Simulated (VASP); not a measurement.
A run of VASP 6.6.1:

INCAR

```
SYSTEM = AgPt3
ALGO = Normal ; EDIFF = 1E-6
ENCUT = 500 ; GGA = PS
GGA_COMPAT = .False. ; ISIF = 2
ISMEAR = 0 ; LASPH = .True.
LCHARG = .False. ; LREAL = .False.
LWAVE = .False. ; NBANDS = 28
NELM = 120 ; PREC = Accurate
SIGMA = 0.05
```

KPOINTS

```
k-points
0
Gamma
  4 4 4
  0 0 0
```

POSCAR

```
AgPt3
1.0
    4.8756987130      0.0000000000      0.0000000000
    0.0000000000      4.8756987130      0.0000000000
    0.0000000000      0.0000000000      4.8756987130
Ag Pt
1 3
Direct
    0.0000000000      0.0000000000      0.0000000000
    0.5000000000      0.0000000000      0.0000000000
    0.0000000000      0.0000000000      0.5000000000
    0.0000000000      0.5000000000      0.0000000000
```

Potentials or basis: VASP PAW PBE potentials, release 64 (Ag, Pt).

Command:

```bash
$ cat potpaw_PBE.64/Ag/POTCAR potpaw_PBE.64/Pt/POTCAR > POTCAR
$ mpirun -np 1 vasp_std > vasp.out
```

Hardware: 1 thread of Intel Xeon 8259CL, with other jobs on the host.

Task: Estimate the wall time of this run.

Result: It took 28 s on 1 thread of Intel Xeon 8259CL, on a shared host, peak memory 0.21 GiB. Counts: scf iterations 13, k points 10.
